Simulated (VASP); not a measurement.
# PtS2 in VASP: notebook

Runs on PtS2. Level: PBE+D3(BJ). Tasks: single point.

Program: VASP 6.6.1. These are calculated values, not measurements. Logs are shortened: lines on timing, memory, paths and dates and some standing lists are left out, and cuts for length are marked.

## Step 1: The cell of the first run

Symmetry: P-3m1, No. 164, trigonal system. Conventional cell: a = 3.673 Å, b = 3.673 Å, c = 4.779 Å, α = 90.00°, β = 90.00°, γ = 120.00°. Within 3.2 Å of Pt (site symmetry -3m) lie 6 S at 2.45 Å. Within 3.3 Å of S (site symmetry 3m) lie 3 Pt at 2.45 Å and 6 S at 3.13 to 3.26 Å.

## Step 2: Single point, PBE+D3(BJ), collinear spin

INCAR

```
PREC = Accurate
ENCUT = 500
EDIFF = 1E-6
ISMEAR = 0
SIGMA = 0.03
LREAL = F
LASPH = T
NELM = 200
ALGO = Normal
ISIF = 2
LWAVE = F
LCHARG = F
ISPIN = 2
MAGMOM = -0.5 -0.5 2
LORBIT = 11
LMAXMIX = 4
GGA = PE
IVDW = 12
NBANDS = 22
GGA_COMPAT = F
```

KPOINTS

```
Automatic mesh
0
Gamma
  12 12 8
```

POSCAR

```
PtS2
1.0
    3.6728560883      0.0000000000      0.0000000000
   -1.8364280442      3.1807866769      0.0000000000
    0.0000000000      0.0000000000      4.7794030140
Pt S
1 2
Direct
    0.0000000000      0.0000000000      0.0000000000
    0.3333333333      0.6666666667      0.2587415406
    0.6666666667      0.3333333333      0.7412584594
```

Potentials or basis: VASP PAW PBE potentials, release 64 (Pt, S).

Command:

```console
> cat potpaw_PBE.64/Pt/POTCAR potpaw_PBE.64/S/POTCAR > POTCAR
> mpirun -np 1 vasp_std > vasp.out
```

OUTCAR:

```text
PREC = Accurate
   ENCUT = 500
   EDIFF = 1E-6
   ISMEAR = 0
   LREAL = F
   LASPH = T
   NELM = 200
   ISIF = 2
   ISPIN = 2
   LORBIT = 11
   GGA = PE
   IVDW = 12
 IVDW          = 12

 ion  position               nearest neighbor table
   1  0.000  0.000  0.000-   2 2.45   3 2.45   3 2.45   2 2.45   3 2.45   2 2.45
   2  0.333  0.667  0.259-   1 2.45   1 2.45   1 2.45
   3  0.667  0.333  0.741-   1 2.45   1 2.45   1 2.45

  LATTYP: Found a hexagonal cell.
 ALAT       =     3.6728560883
 C/A-ratio  =     1.3012769624

  Lattice vectors:

 A1 = (   3.6728560883,   0.0000000000,   0.0000000000)
 A2 = (  -1.8364280442,   3.1807866769,   0.0000000000)
 A3 = (   0.0000000000,   0.0000000000,   4.7794030140)

Analysis of symmetry for initial positions (statically):
=====================================================================
 Subroutine PRICEL returns:
 Original cell was already a primitive cell.

 Routine SETGRP: Setting up the symmetry group for a
 hexagonal supercell.

 Subroutine GETGRP returns: Found 12 space group operations
 (whereof 12 operations were pure point group operations)
 out of a pool of 24 trial point group operations.

The static configuration has the point symmetry D_3d.

Analysis of symmetry for dynamics (positions and initial velocities):
=====================================================================
 Subroutine PRICEL returns:
 Original cell was already a primitive cell.

 Routine SETGRP: Setting up the symmetry group for a
 hexagonal supercell.

 Subroutine GETGRP returns: Found 12 space group operations
 (whereof 12 operations were pure point group operations)
 out of a pool of 24 trial point group operations.

The dynamic configuration has the point symmetry D_3d.

Analysis of structural, dynamic, and magnetic symmetry:
=====================================================================
 Subroutine PRICEL returns:
 Original cell was already a primitive cell.

 Routine SETGRP: Setting up the symmetry group for a
 hexagonal supercell.

 Subroutine GETGRP returns: Found  6 space group operations
 (whereof  6 operations were pure point group operations)
 out of a pool of 24 trial point group operations.

The overall configuration has the point symmetry C_3v.

 Subroutine INISYM returns: Found  6 space group operations
 (whereof  6 operations are pure point group operations),
[... 121 lines left out ...]
  Thomas-Fermi vector in A             =   2.336019
   LORBIT       =     11    0 simple, 1 ext, 2 COOP (PROOUT), +10 PAW based schemes
   GGA     = PE    functional components
   LHFCALC =     F    Hartree Fock is set to
   AEXX    =    0.0000 exact exchange contribution
   IVDW    =    12    specifies the selected vdW correction
   LEPSILON=     F    determine dielectric tensor
   LRPA    =     F    only Hartree local field effects (RPA)
 spin polarized calculation
 Gauss-broadening in eV      SIGMA  =   0.03
  energy-cutoff  :      500.00
  volume of cell :       55.84
 maximum number of plane-waves:      1439
 NGX is ok and might be reduce to    28

 number of electron      22.0000003 magnetization       0.0000183

 number of electron      22.0000003 magnetization      -0.0000018

 Free energy of the ion-electron system (eV)
  ---------------------------------------------------
  ext. energy  EPLUGINS =         0.00000000
  ---------------------------------------------------
  free energy    TOTEN  =       -15.28349911 eV

  energy without entropy =      -15.28344466  energy(sigma->0) =      -15.28347188

 E-fermi :   6.8717     XC(G=0): -10.6703

 val. band max:        6.6352931814   @ k =   0.0000   0.0833   0.1250
 cond. band min:       6.8784336412   @ k =   0.0000   0.0000   0.0000
 fundamental gap:      0.2431404598
 Fermi energy:         6.8716802952

 spin component 1

 k-point     1 :       0.0000    0.0000    0.0000
  band No.  band energies     occupation
      1      -8.4032      1.00000
      2      -5.4531      1.00000
      3      -0.1004      1.00000
      4       0.4198      1.00000
      5       0.4198      1.00000
      6       3.0471      1.00000
[... 589 lines left out ...]
     21      19.2285      0.00000
     22      19.7650      0.00000

 [... further k-points ...]

 spin component 2

 k-point     1 :       0.0000    0.0000    0.0000
  band No.  band energies     occupation
      1      -8.4032      1.00000
      2      -5.4531      1.00000
      3      -0.1004      1.00000
      4       0.4198      1.00000
      5       0.4198      1.00000
      6       3.0471      1.00000
[... 589 lines left out ...]
     21      19.2285      0.00000
     22      19.7650      0.00000

 [... further k-points ...]

------------------------ aborting loop because EDIFF is reached ----------------------------------------

 Edisp (eV)   -1.25462

 E8    (eV) :    -0.5039

  FORCE on cell =-STRESS in cart. coord.  units (eV):
  Direction    XX          YY          ZZ          XY          YZ          ZX
  --------------------------------------------------------------------------------------
  -------------------------------------------------------------------------------------
  Total      -3.79822    -3.79822    -2.43883     0.00000     0.00000    -0.00000
  in kB    -108.98804  -108.98804   -69.98087     0.00000     0.00000    -0.00000
  external pressure =      -95.99 kB  Pullay stress =        0.00 kB

 VOLUME and BASIS-vectors are now :
 -----------------------------------------------------------------------------
  energy-cutoff  :      500.00
  volume of cell :       55.84
      direct lattice vectors                 reciprocal lattice vectors
     3.672856088  0.000000000  0.000000000     0.272267678  0.157193817  0.000000000
    -1.836428044  3.180786677  0.000000000     0.000000000  0.314387635  0.000000000
     0.000000000  0.000000000  4.779403014     0.000000000  0.000000000  0.209231152

 POSITION                                       TOTAL-FORCE (eV/Angst)
 -----------------------------------------------------------------------------------
      0.00000      0.00000      0.00000         0.000000     -0.000000      0.000005
     -0.00000      2.12052      1.23663         0.000000     -0.000000     -0.791952
      1.83643      1.06026      3.54277        -0.000000      0.000000      0.791947
 -----------------------------------------------------------------------------------
    total drift:                               -0.000000      0.000000      0.000102

  FREE ENERGIE OF THE ION-ELECTRON SYSTEM (eV)
  ---------------------------------------------------
  free  energy   TOTEN  =       -16.5381192726 eV

  energy  without entropy=      -16.5380648242  energy(sigma->0) =      -16.53809205

 total charge

# of ion       s       p       d       tot
------------------------------------------
    1        0.652   0.667   7.924   9.243
    2        1.370   2.222   0.000   3.592
    3        1.370   2.222   0.000   3.592
--------------------------------------------------
tot          3.391   5.112   7.924  16.427

 magnetization (x)

# of ion       s       p       d       tot
------------------------------------------
    1        0.000   0.000   0.000   0.000
    2       -0.000  -0.000   0.000  -0.000
    3        0.000   0.000   0.000   0.000
--------------------------------------------------
tot          0.000  -0.000   0.000   0.000
```

stdout:

```text
POSCAR found type information on POSCAR PtS
 POSCAR found :  2 types and       3 ions
 scaLAPACK will be used
 LDA part: xc-table for (Slater+PW92), standard interpolation
 POSCAR, INCAR and KPOINTS ok, starting setup
 FFT: planning ... GRIDC
 FFT: planning ... GRID_SOFT
 FFT: planning ... GRID
 WAVECAR not read
 entering main loop
```

It took 4.3 min on 1 thread of Oxide Virtual Turin-like, shared host; peak memory 0.33 GiB.

Results:

```
Free energy                                           : -16.5381 eV
Pressure                                              : -9.6 GPa
Largest force                                         : 0.792 eV/Å
Band gap on the k mesh                                : 0.02 eV (least direct gap 0.61 eV)
Net moment                                            : 0.00 μB per cell
Valence electrons inside the program's atomic spheres : Pt 9.24; S 3.59
Dispersion energy per atom                            : -0.418 eV
```

Forces on the atoms (eV/Å):
```
Pt   0.000  0.000  0.000
S    0.000  0.000 -0.792
S    0.000  0.000  0.792
```

Caveat: the cell stands under tension; the smearing spreads over this small gap; spin-orbit coupling is left out, which moves the levels of the heavy elements. A k mesh can miss the band edges.

## Step 3: Single point, PBE+D3(BJ) (atoms displaced along a vibrational mode, the cell strained)

INCAR

```
PREC = Accurate ; ENCUT = 500
EDIFF = 1E-6 ; ISMEAR = 0
SIGMA = 0.03 ; LREAL = F
LASPH = T ; NELM = 120
ALGO = Normal ; ISIF = 2
LWAVE = F ; LCHARG = F
GGA = PE ; IVDW = 12
NBANDS = 18 ; GGA_COMPAT = F
```

KPOINTS

```
regular mesh
0
Gamma
  12 12 8
```

POSCAR

```
PtS2
1.0
    3.4936923767      0.0000000000      0.0000000000
   -1.7468461884      3.0256263512      0.0000000000
    0.0000000000      0.0000000000      4.5462614036
Pt S
1 2
Direct
    0.0000000000      0.0000000000      0.0000000000
    0.3237331750      0.6666666667      0.2587415406
    0.6762668250      0.3333333333      0.7412584594
```

Potentials or basis: VASP PAW PBE potentials, release 64 (Pt, S).

Command:

```console
> cat potpaw_PBE.64/Pt/POTCAR potpaw_PBE.64/S/POTCAR > POTCAR
> mpirun -np 1 vasp_std > vasp.out
```

It took 7.8 min on 1 thread of Oxide Virtual Turin-like, shared host; peak memory 0.5 GiB.

The run converged. Its results:

```yaml
Free_energy: -16.5165 eV
Pressure: 13.1 GPa
Largest_force: 1.077 eV/Å
Band_gap_on_the_k_mesh: 0.07 eV (least direct gap 0.74 eV)
Dispersion_energy_per_atom: -0.488 eV
```

Forces on the atoms (eV/Å):
```
Pt   0.000  0.000  0.000
S    0.455 -0.017  0.976
S   -0.455  0.017 -0.976
```

Stress tensor (GPa, compression positive):
```
14.94 -1.75  2.82
-1.75 14.82 -0.14
 2.82 -0.14  9.59
```

Levels at points of the mesh, in eV from the valence-band top:
| k point | band 8 | band 9 | band 10 | band 11 | band 12 | band 13 | band 14 | band 15 |
| --- | --- | --- | --- | --- | --- | --- | --- | --- |
| (0.00, 0.00, 0.00) | -2.75 | -1.90 | -1.66 | 0.00 | 1.06 | 1.32 | 3.29 | 5.61 |
| (0.50, 0.00, 0.00) | -4.47 | -3.99 | -3.83 | -3.21 | 0.71 | 2.62 | 5.48 | 6.27 |
| (0.00, 0.50, 0.00) | -4.48 | -4.03 | -3.88 | -3.17 | 0.82 | 2.52 | 5.46 | 6.19 |
| (0.50, 0.50, 0.00) | -4.50 | -4.04 | -3.95 | -3.14 | 0.92 | 2.45 | 5.40 | 6.15 |
| (0.00, 0.00, 0.50) | -3.64 | -2.38 | -2.36 | -1.50 | 2.43 | 2.53 | 5.17 | 6.69 |
| (0.50, 0.00, 0.50) | -3.99 | -3.57 | -3.53 | -1.60 | 0.83 | 1.92 | 4.49 | 5.22 |
| (0.00, 0.50, 0.50) | -4.03 | -3.59 | -3.53 | -1.69 | 0.74 | 1.91 | 4.56 | 5.33 |
| (0.50, 0.50, 0.50) | -4.06 | -3.61 | -3.53 | -1.81 | 0.66 | 1.89 | 4.67 | 5.46 |

Caveat: the cell differs from its parent crystal (atoms displaced along a vibrational mode, the cell strained); the stress differs along the axes, from 10 to 15 GPa; spin-orbit coupling is left out, which moves the levels of the heavy elements; forces of over 1 eV/Å act on the atoms, so gaps and moduli don't describe the material at rest.

The gap in the log of VASP goes by the Fermi energy; the results here count the filled bands.